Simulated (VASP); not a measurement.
# InSb in VASP: single point with PBE+D3(BJ)

Aim: the single point of InSb with PBE+D3(BJ).

Everything below comes from runs of VASP 6.6.1. Logs are shortened: lines on timing, memory, paths and dates and some standing lists are left out, and cuts for length are marked.

## (1) The cell of the first run

The cell holds a slab with vacuum, 4 atoms: a = 4.645 Å, b = 4.645 Å, c = 19.049 Å, α = 90.00°, β = 90.00°, γ = 120.00°.

## (2) Single point, PBE+D3(BJ) (layers slid over each other, then relaxed in part)

INCAR

```
SYSTEM = InSb
PREC = Accurate
ENCUT = 400
EDIFF = 1E-6
ISMEAR = 0
SIGMA = 0.05
LREAL = .FALSE.
LASPH = .TRUE.
NELM = 120
ALGO = Normal
ISIF = 2
LWAVE = .FALSE.
LCHARG = .FALSE.
LDIPOL = .TRUE.
IDIPOL = 3
DIPOL = 0.5 0.5 0.353
GGA = PE
IVDW = 12
NBANDS = 26
GGA_COMPAT = .FALSE.
NELMDL = -8
```

KPOINTS

```
Automatic mesh
0
G
  6 6 1
  0 0 0
```

POSCAR

```
InSb
1.0
    4.6453220799      0.0000000000      0.0000000000
   -2.3226610400      4.0229669299      0.0000000000
    0.0000000000      0.0000000000     19.0491156800
In Sb
2 2
Direct
    0.3333333333      0.6666666667      0.2849464962
    0.6666666667      0.6666666667      0.4716363531
    0.6666666667      0.3333333333      0.2362314385
    0.3333333333      1.0000000000      0.4189350652
```

Potentials or basis: VASP PAW PBE potentials, release 64 (In_d, Sb).

Run with:

```
$ cat potpaw_PBE.64/In_d/POTCAR potpaw_PBE.64/Sb/POTCAR > POTCAR
$ mpirun -np 1 vasp_std > vasp.out
```

OUTCAR:

```text
SYSTEM = InSb
   PREC = Accurate
   ENCUT = 400
   EDIFF = 1E-6
   ISMEAR = 0
   LREAL = .FALSE.
   LASPH = .TRUE.
   NELM = 120
   ISIF = 2
   GGA = PE
   IVDW = 12
   NELMDL = -8
 IVDW          = 12

 ion  position               nearest neighbor table
   1  0.333  0.667  0.285-   3 2.84   3 2.84   3 2.84   4 2.99   2 3.88
   2  0.667  0.667  0.472-   4 2.86   4 2.86   4 2.86   1 3.88
   3  0.667  0.333  0.236-   1 2.84   1 2.84   1 2.84
   4  0.333  0.000  0.419-   2 2.86   2 2.86   2 2.86   1 2.99

  LATTYP: Found a hexagonal cell.
 ALAT       =     4.6453220799
 C/A-ratio  =     4.1007093485

  Lattice vectors:

 A1 = (   4.6453220799,   0.0000000000,   0.0000000000)
 A2 = (  -2.3226610400,   4.0229669299,   0.0000000000)
 A3 = (   0.0000000000,   0.0000000000,  19.0491156800)

Analysis of symmetry for initial positions (statically):
=====================================================================
 Subroutine PRICEL returns:
 Original cell was already a primitive cell.

 Routine SETGRP: Setting up the symmetry group for a
 hexagonal supercell.

 Subroutine GETGRP returns: Found  1 space group operations
 (whereof  1 operations were pure point group operations)
 out of a pool of 24 trial point group operations.

The static configuration has the point symmetry C_1 .

Analysis of symmetry for dynamics (positions and initial velocities):
=====================================================================
 Subroutine PRICEL returns:
 Original cell was already a primitive cell.

 Routine SETGRP: Setting up the symmetry group for a
 hexagonal supercell.

 Subroutine GETGRP returns: Found  1 space group operations
 (whereof  1 operations were pure point group operations)
 out of a pool of 24 trial point group operations.

The dynamic configuration has the point symmetry C_1 .

 Subroutine INISYM returns: Found  1 space group operations
 (whereof  1 operations are pure point group operations),
 and found     1 'primitive' translations

----------------------------------------------------------------------------------------

                                     Primitive cell

  volume of cell :     355.9894

  direct lattice vectors                    reciprocal lattice vectors
     4.645322080  0.000000000  0.000000000     0.215270326  0.124286381  0.000000000
    -2.322661040  4.022966930  0.000000000     0.000000000  0.248572762  0.000000000
     0.000000000  0.000000000 19.049115680     0.000000000  0.000000000  0.052495875

  length of vectors
     4.645322080  4.645322080 19.049115680     0.248572762  0.248572762  0.052495875

  position of ions in fractional coordinates (direct lattice)
     0.333333333  0.666666667  0.284946496
     0.666666667  0.666666667  0.471636353
     0.666666667  0.333333333  0.236231438
     0.333333333  0.000000000  0.418935065

  ion indices of the primitive-cell ions
   primitive index   ion index
                 1           1
                 2           2
                 3           3
                 4           4

----------------------------------------------------------------------------------------

 KPOINTS: Automatic mesh

Automatic generation of k-mesh.
 Grid dimensions read from file:
 generate k-points for:    6    6    1

 Generating k-lattice:

  Cartesian coordinates                     Fractional coordinates (reciprocal lattice)
     0.035878388  0.020714397  0.000000000     0.166666667  0.000000000  0.000000000
     0.000000000  0.041428794  0.000000000     0.000000000  0.166666667  0.000000000
     0.000000000  0.000000000  0.052495875     0.000000000  0.000000000  1.000000000

  Length of vectors
     0.041428794  0.041428794  0.052495875

  Shift w.r.t. Gamma in fractional coordinates (k-lattice)
     0.000000000  0.000000000  0.000000000

 Subroutine IBZKPT returns following result:
 ===========================================

 Found     20 irreducible k-points:

 Following reciprocal coordinates:
            Coordinates               Weight
  0.000000  0.000000  0.000000      1.000000
  0.166667 -0.000000  0.000000      2.000000
  0.000000  0.166667  0.000000      2.000000
 -0.166667  0.166667  0.000000      2.000000
  0.333333  0.000000  0.000000      2.000000
  0.000000  0.333333  0.000000      2.000000
[... 12 lines left out ...]
  0.500000 -0.166667  0.000000      2.000000
  0.333333  0.333333  0.000000      2.000000
   k-points           NKPTS =     20   k-points in BZ     NKDIM =     20   number of bands    NBANDS=     26
   number of dos      NEDOS =    301   number of ions     NIONS =      4
   total plane-waves  NPLWV = 113400
   dimension x,y,z NGX =    30 NGY =   30 NGZ =  126
   dimension x,y,z NGXF=    60 NGYF=   60 NGZF=  252
   ions per type =               2   2
   NGX,Y,Z   is equivalent  to a cutoff of  10.74, 10.74, 11.00 a.u.
   NGXF,Y,Z  is equivalent  to a cutoff of  21.47, 21.47, 21.99 a.u.
 SYSTEM =  InSb
   PREC   = accura    normal or accurate (medium, high low for compatibility)
   ISTART =      0    job   : 0-new  1-cont  2-samecut
   ICHARG =      2    charge: 1-file 2-atom 10-const
   ISPIN  =      1    spin polarized calculation?
   LNONCOLLINEAR =      F non collinear calculations
   LSORBIT =      F    spin-orbit coupling
   LASPH  =      T    aspherical Exc in radial PAW
   ENCUT  =  400.0 eV  29.40 Ry    5.42 a.u.   7.58  7.58 31.06*2*pi/ulx,y,z
   NELM   =    120;   NELMIN=  2; NELMDL= -8     # of ELM steps
   EDIFF  = 0.1E-05   stopping-criterion for ELM
   LREAL  =      F    real-space projection
   EDIFFG = 0.1E-04   stopping-criterion for IOM
   NSW    =      0    number of steps for IOM
   IBRION =     -1    ionic relax: 0-MD 1-quasi-New 2-CG
   NFREE  =      0    steps in history (QN), initial steepest desc. (CG)
   ISIF   =      2    stress and relaxation
   ISYM   =      2    0-nonsym 1-usesym 2-fastsym
   POTIM  = 0.5000    time-step for ionic-motion
   TEBEG  =    0.0;   TEEND  =   0.0 temperature during run
   PSTRESS=    0.0 pullay stress
   NELECT =      36.0000    total number of electrons
   NUPDOWN=      -1.0000    fix difference up-down
   EMIN   =  10.00;   EMAX   =-10.00  energy-range for DOS
   EFERMI =   0.00;   METHOD = LEGACY
   ISMEAR =     0;   SIGMA  =   0.05  broadening in eV -4-tet -1-fermi 0-gaus
   EFERMI_NEDOS =   21; number of points for ismear=-14 and -15
   IALGO  =     38    algorithm
   IMIX   =      4    mixing-type and parameters
     AMIX     =   0.40;   BMIX     =  1.00
     AMIX_MAG =   1.60;   BMIX_MAG =  1.00
  volume/ion in A,a.u.               =      89.00       600.58
  Fermi-wavevector in a.u.,A,eV,Ry     =   0.762717  1.441326  7.915011  0.581737
  Thomas-Fermi vector in A             =   1.862240
   LORBIT       =      0    0 simple, 1 ext, 2 COOP (PROOUT), +10 PAW based schemes
   GGA     = PE    functional components
   LHFCALC =     F    Hartree Fock is set to
   AEXX    =    0.0000 exact exchange contribution
   IVDW    =    12    specifies the selected vdW correction
   LEPSILON=     F    determine dielectric tensor
   LRPA    =     F    only Hartree local field effects (RPA)
 non-spin polarized calculation
 Gauss-broadening in eV      SIGMA  =   0.05
  energy-cutoff  :      400.00
  volume of cell :      355.99
 maximum number of plane-waves:      6493
   NGX = 15   NGY = 15   NGZ = 63

 number of electron      36.0000025 magnetization

 dipolmoment           0.000000      0.000000     -0.086956 electrons x Angstroem

 Free energy of the ion-electron system (eV)
  ---------------------------------------------------
  ext. energy  EPLUGINS =         0.00000000
  ---------------------------------------------------
  free energy    TOTEN  =       -12.52699227 eV

  energy without entropy =      -12.52697313  energy(sigma->0) =      -12.52698270

 E-fermi :  -0.7440     XC(G=0):  -4.0222

 val. band max:       -0.8572964959   @ k =   0.5000   0.3333   0.0000
 cond. band min:      -0.6381641606   @ k =   0.5000   0.0000   0.0000
 fundamental gap:      0.2191323352
 Fermi energy:        -0.7440353544

 k-point     1 :       0.0000    0.0000    0.0000
  band No.  band energies     occupation
      1     -15.3595      2.00000
      2     -15.3339      2.00000
      3     -15.3290      2.00000
      4     -15.2734      2.00000
      5     -15.2642      2.00000
      6     -15.1783      2.00000
[... 18 lines left out ...]
     25       3.1062      0.00000
     26       3.3807      0.00000

 k-point     2 :       0.1667   -0.0000    0.0000
  band No.  band energies     occupation
      1     -15.3602      2.00000
      2     -15.3368      2.00000
      3     -15.3302      2.00000
      4     -15.2727      2.00000
      5     -15.2617      2.00000
      6     -15.1775      2.00000
[... 18 lines left out ...]
     25       3.4805      0.00000
     26       3.7042      0.00000

 k-point     3 :       0.0000    0.1667    0.0000
  band No.  band energies     occupation
      1     -15.3609      2.00000
      2     -15.3375      2.00000
      3     -15.3273      2.00000
      4     -15.2751      2.00000
      5     -15.2607      2.00000
      6     -15.1777      2.00000
[... 18 lines left out ...]
     25       3.4305      0.00000
     26       3.7010      0.00000

 k-point     4 :      -0.1667    0.1667    0.0000
  band No.  band energies     occupation
      1     -15.3642      2.00000
      2     -15.3338      2.00000
      3     -15.3299      2.00000
      4     -15.2685      2.00000
      5     -15.2653      2.00000
      6     -15.1808      2.00000
[... 18 lines left out ...]
     25       3.5390      0.00000
     26       3.7504      0.00000
[... 380 lines left out ...]
      1     -15.3779      2.00000
      2     -15.3336      2.00000
      3     -15.3264      2.00000
      4     -15.2773      2.00000
      5     -15.2501      2.00000
      6     -15.1853      2.00000
[... 18 lines left out ...]
     25       4.3701      0.00000
     26       4.9301      0.00000

 k-point    19 :       0.5000   -0.1667    0.0000
  band No.  band energies     occupation
      1     -15.3779      2.00000
      2     -15.3367      2.00000
      3     -15.3278      2.00000
      4     -15.2718      2.00000
      5     -15.2514      2.00000
      6     -15.1862      2.00000
[... 18 lines left out ...]
     25       4.4833      0.00000
     26       4.8983      0.00000

 k-point    20 :       0.3333    0.3333    0.0000
  band No.  band energies     occupation
      1     -15.3814      2.00000
      2     -15.3349      2.00000
      3     -15.3262      2.00000
      4     -15.2707      2.00000
      5     -15.2531      2.00000
      6     -15.1880      2.00000
[... 18 lines left out ...]
     25       4.4924      0.00000
     26       4.8570      0.00000

------------------------ aborting loop because EDIFF is reached ----------------------------------------

 vacuum level on the upper side and lower side of the slab       (xc-potential included)        -0.448         0.307

 Edisp (eV)   -0.91907

 E8    (eV) :    -0.4622

  FORCE on cell =-STRESS in cart. coord.  units (eV):
  Direction    XX          YY          ZZ          XY          YZ          ZX
  --------------------------------------------------------------------------------------
  -------------------------------------------------------------------------------------
  Total      -0.68632     0.06591    -0.04205     0.22909     0.14261    -0.16363
  in kB      -3.08887     0.29662    -0.18927     1.03107     0.64184    -0.73643
  external pressure =       -0.99 kB  Pullay stress =        0.00 kB

 VOLUME and BASIS-vectors are now :
 -----------------------------------------------------------------------------
  energy-cutoff  :      400.00
  volume of cell :      355.99
      direct lattice vectors                 reciprocal lattice vectors
     4.645322080  0.000000000  0.000000000     0.215270326  0.124286381  0.000000000
    -2.322661040  4.022966930  0.000000000     0.000000000  0.248572762  0.000000000
     0.000000000  0.000000000 19.049115680     0.000000000  0.000000000  0.052495875

 POSITION                                       TOTAL-FORCE (eV/Angst)
 -----------------------------------------------------------------------------------
     -0.00000      2.68198      5.42798        -0.067416     -0.182931      0.004498
      1.54844      2.68198      8.98426         0.094858      0.158921      0.006037
      2.32266      1.34099      4.50000         0.124077      0.138900     -0.004041
      1.54844      0.00000      7.98034        -0.151519     -0.114889     -0.006493
 -----------------------------------------------------------------------------------
    total drift:                                0.000017     -0.000087      0.001833

  FREE ENERGIE OF THE ION-ELECTRON SYSTEM (eV)
  ---------------------------------------------------
  free  energy   TOTEN  =       -13.4460589048 eV

  energy  without entropy=      -13.4460397684  energy(sigma->0) =      -13.44604934

 vacuum level on the upper side and lower side of the slab         3.128         3.926
```

It took 5.5 min on 1 thread of Intel Xeon 8481C, shared host; peak memory 0.4 GiB.

Results:

```yaml
Free_energy: -13.4461 eV
Largest_force: 0.195 eV/Å
Band_gap_on_the_k_mesh: 0.22 eV (least direct gap 0.26 eV)
Dispersion_energy_per_atom: -0.230 eV
```

Forces on the atoms (eV/Å):
```
In  -0.067 -0.183  0.004
In   0.095  0.159  0.006
Sb   0.124  0.139 -0.004
Sb  -0.152 -0.115 -0.006
```

Levels at points of the mesh, in eV from the valence-band top:
| k point | band 15 | band 16 | band 17 | band 18 | band 19 | band 20 | band 21 | band 22 |
| --- | --- | --- | --- | --- | --- | --- | --- | --- |
| (0.00, 0.00, 0.00) | -0.76 | -0.59 | -0.11 | -0.04 | 0.76 | 0.80 | 1.89 | 3.24 |
| (0.50, 0.00, 0.00) | -2.22 | -1.67 | -1.23 | -0.33 | 0.22 | 1.11 | 2.04 | 3.58 |
| (0.00, 0.50, 0.00) | -1.87 | -1.75 | -1.26 | -1.02 | 0.97 | 1.46 | 1.69 | 3.05 |
| (0.50, 0.50, 0.00) | -2.28 | -1.76 | -1.14 | -0.53 | 0.28 | 1.82 | 2.00 | 2.74 |

Caveat: the cell differs from its parent crystal (layers slid over each other, then relaxed in part); semilocal functionals underestimate gaps, and a narrow one can read as zero; spin-orbit coupling is left out, which moves the levels of the heavy elements.
